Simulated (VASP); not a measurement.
# Si5H32C3 in VASP: further runs

Si5H32C3 is run at these levels: PBE+D3(BJ); tasks: single point, relaxation of the atoms.

Everything below comes from runs of VASP 6.6.1. Logs are shortened: lines on timing, memory, paths and dates and some standing lists are left out, and cuts for length are marked.

### Step 1. The cell of the first run

The cell holds a disordered packing, 40 atoms: a = 8.658 Å, b = 8.658 Å, c = 8.658 Å, α = 90.00°, β = 90.00°, γ = 90.00°.

### Step 2. Single point, PBE+D3(BJ)

INCAR

```
SYSTEM = Si5H32C3
PREC     = Accurate       ! precision mode
ENCUT    = 520            ! plane-wave cutoff, eV
EDIFF    = 1E-6           ! SCF threshold, eV
ISMEAR   = -1             ! smearing method
SIGMA    = 0.02           ! smearing width, eV
LREAL    = Auto         
LASPH    = .TRUE.         ! aspherical terms in the spheres
NELM     = 120            ! most SCF steps
ALGO     = Normal         ! electronic algorithm
ISIF     = 2              ! what is computed and relaxed
LWAVE    = .FALSE.        ! write WAVECAR
LCHARG   = .FALSE.        ! write CHGCAR
GGA      = PE             ! functional
IVDW     = 12             ! dispersion correction
NBANDS   = 58             ! bands
GGA_COMPAT= .FALSE.
```

KPOINTS

```
regular mesh
0
G
  1 1 1
  0 0 0
```

POSCAR

```
Si5H32C3
1.0
    8.6579470000      0.0000000000      0.0000000000
    0.0000000000      8.6579470000      0.0000000000
    0.0000000000      0.0000000000      8.6579470000
C H Si
3 32 5
Direct
    0.4008388870     -0.0038397803      0.0154807179
    0.8186164777      0.7756695628      0.6498075741
    0.7115525194      0.2610594535     -0.0077070639
    0.3228242478      0.0600937948     -0.0618778808
    0.4997152002     -0.0474985684     -0.0504930954
    0.3373491466     -0.0992307602      0.0705150133
    0.4428838443      0.0751327283      0.1058707225
    0.7796993072      0.8381393632      0.5465192152
    0.8337752225      0.8578374358      0.7453354506
    0.9286268126      0.7178274313      0.6245592433
    0.7319955583      0.6885723783      0.6812462165
    0.7993067648      0.3382124667      0.0412321910
    0.5984710257      0.2933177538      0.0404348042
    0.7377167235      0.1412626151      0.0248268980
    0.7084303829      0.2721404379     -0.1336112213
    0.5720667325      0.3547028227      0.5771492229
    0.7691440668      0.1547270489      0.5717430099
    0.5225545842      0.1133623455      0.4424153816
    0.7074200346      0.2961568127      0.3387896460
    0.9361218781      0.8107211186      0.1020923573
    0.7996762639      0.6925375873      0.3176751781
    0.7427049818      0.6125067807      0.0560259436
    0.9877474201      0.5435704929      0.1750348844
    0.4536420693      0.7301710300      0.1998813573
    0.4851119069      0.7200229693      0.4791205852
    0.2590277167      0.6038769962      0.3599826021
    0.5118373118      0.4884765086      0.3215874637
    0.1962781517      0.2692169468      0.3440975746
    0.1114410586      0.1511733310      0.1042004959
    0.1933979285     -0.0100427338      0.3209018492
   -0.0489265420      0.1306678651      0.3306623356
    0.1411479624      0.5356498823      0.9147653328
    0.3279099283      0.4308066177      1.0946324801
    0.2850964430      0.3038259203      0.8497501709
    0.4168528562      0.5517377108      0.8579570808
    0.6431889951      0.2301072638      0.4826505539
    0.8666945374      0.6649841775      0.1623640536
    0.4270225825      0.6355811525      0.3409017434
    0.1127750327      0.1350422867      0.2751984880
    0.2927977786      0.4558845533      0.9282489241
```

Potentials or basis: VASP PAW PBE potentials, release 64 (C, H, Si).

On the command line:

```console
> cat potpaw_PBE.64/C/POTCAR potpaw_PBE.64/H/POTCAR potpaw_PBE.64/Si/POTCAR > POTCAR
> mpirun -np 1 vasp_gam > vasp.out
```

OUTCAR:

```text
SYSTEM = Si5H32C3
   PREC = Accurate
   ENCUT = 520
   EDIFF = 1E-6
   ISMEAR = -1
   LREAL = Auto
   LASPH = .TRUE.
   NELM = 120
   ISIF = 2
   GGA = PE
   IVDW = 12
 IVDW          = 12

 ion  position               nearest neighbor table
   1  0.401  0.996  0.015-   5 1.10   4 1.10   6 1.10   7 1.10
   2  0.819  0.776  0.650-  11 1.10  10 1.10   8 1.10   9 1.10
   3  0.712  0.261  0.992-  15 1.09  12 1.10  14 1.10  13 1.10
   4  0.323  0.060  0.938-   1 1.10
   5  0.500  0.953  0.950-   1 1.10
   6  0.337  0.901  0.071-   1 1.10
   7  0.443  0.075  0.106-   1 1.10
   8  0.780  0.838  0.547-   2 1.10
   9  0.834  0.858  0.745-   2 1.10
[... 24 lines left out ...]
  34  0.285  0.304  0.850-  40 1.48
  35  0.417  0.552  0.858-  40 1.49
  36  0.643  0.230  0.483-  19 1.48  17 1.49  16 1.49  18 1.49
  37  0.867  0.665  0.162-  21 1.48  22 1.49  23 1.49  20 1.49
  38  0.427  0.636  0.341-  27 1.48  24 1.49  26 1.49  25 1.49
  39  0.113  0.135  0.275-  31 1.48  29 1.49  30 1.49  28 1.49
  40  0.293  0.456  0.928-  34 1.48  35 1.49  32 1.49  33 1.49

  LATTYP: Found a simple cubic cell.
 ALAT       =     8.6579470000

  Lattice vectors:

 A1 = (   8.6579470000,   0.0000000000,   0.0000000000)
 A2 = (   0.0000000000,   8.6579470000,   0.0000000000)
 A3 = (   0.0000000000,   0.0000000000,   8.6579470000)

Analysis of symmetry for initial positions (statically):
=====================================================================
 Subroutine PRICEL returns:
 Original cell was already a primitive cell.

 Routine SETGRP: Setting up the symmetry group for a
 simple cubic supercell.

 Subroutine GETGRP returns: Found  1 space group operations
 (whereof  1 operations were pure point group operations)
 out of a pool of 48 trial point group operations.

The static configuration has the point symmetry C_1 .

Analysis of symmetry for dynamics (positions and initial velocities):
=====================================================================
 Subroutine PRICEL returns:
 Original cell was already a primitive cell.

 Routine SETGRP: Setting up the symmetry group for a
 simple cubic supercell.

 Subroutine GETGRP returns: Found  1 space group operations
 (whereof  1 operations were pure point group operations)
 out of a pool of 48 trial point group operations.

The dynamic configuration has the point symmetry C_1 .

 Subroutine INISYM returns: Found  1 space group operations
 (whereof  1 operations are pure point group operations),
[... 151 lines left out ...]
   NSW    =      0    number of steps for IOM
   IBRION =     -1    ionic relax: 0-MD 1-quasi-New 2-CG
   NFREE  =      0    steps in history (QN), initial steepest desc. (CG)
   ISIF   =      2    stress and relaxation
   ISYM   =      2    0-nonsym 1-usesym 2-fastsym
   POTIM  = 0.5000    time-step for ionic-motion
   TEBEG  =    0.0;   TEEND  =   0.0 temperature during run
   PSTRESS=    0.0 pullay stress
   NELECT =      64.0000    total number of electrons
   NUPDOWN=      -1.0000    fix difference up-down
   EMIN   =  10.00;   EMAX   =-10.00  energy-range for DOS
   EFERMI =   0.00;   METHOD = LEGACY
   ISMEAR =    -1;   SIGMA  =   0.02  broadening in eV -4-tet -1-fermi 0-gaus
   EFERMI_NEDOS =   21; number of points for ismear=-14 and -15
   IALGO  =     38    algorithm
   IMIX   =      4    mixing-type and parameters
     AMIX     =   0.40;   BMIX     =  1.00
     AMIX_MAG =   1.60;   BMIX_MAG =  1.00
  volume/ion in A,a.u.               =      16.23       109.49
  Fermi-wavevector in a.u.,A,eV,Ry     =   0.756345  1.429285  7.783317  0.572058
  Thomas-Fermi vector in A             =   1.854445
   LORBIT       =      0    0 simple, 1 ext, 2 COOP (PROOUT), +10 PAW based schemes
   GGA     = PE    functional components
   LHFCALC =     F    Hartree Fock is set to
   AEXX    =    0.0000 exact exchange contribution
   IVDW    =    12    specifies the selected vdW correction
   LEPSILON=     F    determine dielectric tensor
   LRPA    =     F    only Hartree local field effects (RPA)
 non-spin polarized calculation
  energy-cutoff  :      520.00
  volume of cell :      649.00
 maximum number of plane-waves:      8731
   NGX = 33   NGY = 33   NGZ = 33

 number of electron      64.0000000 magnetization

 Free energy of the ion-electron system (eV)
  ---------------------------------------------------
  ext. energy  EPLUGINS =         0.00000000
  ---------------------------------------------------
  free energy    TOTEN  =      -166.49923983 eV

  energy without entropy =     -166.49923983  energy(sigma->0) =     -166.49923983

 E-fermi :  -4.7053     XC(G=0):  -5.4364

 val. band max:       -5.2140640165   @ k =   0.0000   0.0000   0.0000
 cond. band min:       1.2852321156   @ k =   0.0000   0.0000   0.0000
 fundamental gap:      6.4992961322
 Fermi energy:        -4.7052774762

 k-point     1 :       0.0000    0.0000    0.0000
  band No.  band energies     occupation
      1     -14.4509      2.00000
      2     -14.3105      2.00000
      3     -14.2623      2.00000
      4     -11.1274      2.00000
      5     -10.8264      2.00000
      6     -10.7771      2.00000
[... 36 lines left out ...]
     43       2.9759      0.00000
     44       2.9953      0.00000
 [bands above 44 left out]

------------------------ aborting loop because EDIFF is reached ----------------------------------------

 Edisp (eV)   -1.40855

 E8    (eV) :    -0.3761

  FORCE on cell =-STRESS in cart. coord.  units (eV):
  Direction    XX          YY          ZZ          XY          YZ          ZX
  --------------------------------------------------------------------------------------
  -------------------------------------------------------------------------------------
  Total      -0.20432    -0.13407     0.46729    -0.47993    -0.04154    -0.31530
  in kB      -0.50441    -0.33097     1.15360    -1.18481    -0.10254    -0.77838
  external pressure =        0.11 kB  Pullay stress =        0.00 kB

 VOLUME and BASIS-vectors are now :
 -----------------------------------------------------------------------------
  energy-cutoff  :      520.00
  volume of cell :      649.00
      direct lattice vectors                 reciprocal lattice vectors
     8.657947000  0.000000000  0.000000000     0.115500823  0.000000000  0.000000000
     0.000000000  8.657947000  0.000000000     0.000000000  0.115500823  0.000000000
     0.000000000  0.000000000  8.657947000     0.000000000  0.000000000  0.115500823

 POSITION                                       TOTAL-FORCE (eV/Angst)
 -----------------------------------------------------------------------------------
      3.47044      8.62470      0.13403        -0.161330      0.072520      0.046431
      7.08754      6.71571      5.62600        -0.013997      0.064383     -0.009847
      6.16058      2.26024      8.59122        -0.074429      0.011767      0.127568
      2.79500      0.52029      8.12221         0.136342     -0.109552      0.083025
      4.32651      8.24671      8.22078        -0.032485     -0.071798      0.030818
      2.92075      7.79881      0.61052         0.146080      0.137642     -0.183916
[... 32 lines left out ...]
      0.97640      1.16919      2.38265         0.102865      0.014759     -0.009090
      2.53503      3.94702      8.03673        -0.011195      0.055634      0.025593
 -----------------------------------------------------------------------------------
    total drift:                               -0.014804      0.005850      0.002080

  FREE ENERGIE OF THE ION-ELECTRON SYSTEM (eV)
  ---------------------------------------------------
  free  energy   TOTEN  =      -167.9077867081 eV

  energy  without entropy=     -167.9077867080  energy(sigma->0) =     -167.90778671
```

Wall time 89 s (1 thread of AMD EPYC 7R13 (Zen 3), shared host); peak memory 0.47 GiB.

Results:

```
Free energy                : -167.9078 eV
Pressure                   : 0.0 GPa
Largest force              : 0.272 eV/Å
Band gap on the k mesh     : 6.50 eV
Dispersion energy per atom : -0.035 eV
```

Forces on the atoms (eV/Å):
```
C   -0.161  0.073  0.046
C   -0.014  0.064 -0.010
C   -0.074  0.012  0.128
H    0.136 -0.110  0.083
H   -0.032 -0.072  0.031
H    0.146  0.138 -0.184
H   -0.055 -0.117 -0.105
H    0.032 -0.038  0.112
H   -0.001 -0.090 -0.062
H   -0.025  0.050  0.037
H    0.024  0.050  0.012
H   -0.007 -0.081 -0.111
H    0.137 -0.048 -0.060
H   -0.019  0.087 -0.055
H    0.054  0.005  0.043
H   -0.012  0.005  0.069
H    0.015 -0.045  0.061
H    0.030  0.015  0.014
H    0.065  0.073 -0.065
H    0.036  0.000  0.018
H   -0.044  0.029  0.055
H   -0.019  0.020 -0.059
H    0.007 -0.015 -0.012
H   -0.025  0.006  0.036
H    0.015  0.009  0.020
H   -0.044 -0.004  0.018
H    0.020 -0.099  0.009
H   -0.029  0.003  0.016
H   -0.018  0.000 -0.023
H   -0.019 -0.028 -0.006
H   -0.102 -0.013  0.071
H   -0.018  0.042 -0.047
H   -0.006 -0.021  0.020
H   -0.012 -0.064 -0.100
H    0.030  0.049 -0.046
Si  -0.098 -0.089  0.077
Si   0.028  0.017 -0.037
Si  -0.033  0.115 -0.010
Si   0.103  0.015 -0.009
Si  -0.011  0.056  0.026
```

Caveat: the k points lie up to 0.73 Å⁻¹ apart.

(Continued in part 2 of 2.)
